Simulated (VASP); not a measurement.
AcC, 4 atoms in the cell. The typed cell holds 4 atoms: a = 4.355 Å, b = 4.355 Å, c = 5.935 Å, α = 90.00°, β = 90.00°, γ = 120.00°. 

- Program: VASP 6.6.1
- Task: relaxation of shape and atoms at fixed volume
- Functional: PBEsol
- Potentials or basis: VASP PAW PBE potentials, release 64 (Ac, C)
- Cutoff: 600 eV
- k mesh: 8 × 8 × 6
- Occupations: gaussian, width 0.05 eV
- Spin: no spin polarisation
- Dipole correction: no
- Further INCAR settings: ALGO = Normal; EDIFF = 1e-07; IBRION = 2; EDIFFG = -0.01; NSW = 60; ISIF = 4

Potentials or basis: VASP PAW PBE potentials, release 64 (Ac, C).

The run is started by

```console
$ cat potpaw_PBE.64/Ac/POTCAR potpaw_PBE.64/C/POTCAR > POTCAR
$ mpirun -np 1 vasp_std > vasp.out
```

Hardware: 1 thread of Intel Xeon 8259CL, on a shared host.

**Question.** Estimate the wall time of this run.

**Answer.** Run time: 5.9 min on 1 thread of Intel Xeon 8259CL, on a shared host, peak memory 0.32 GiB. Counts: scf iterations 29, k points 40, ion steps 3.
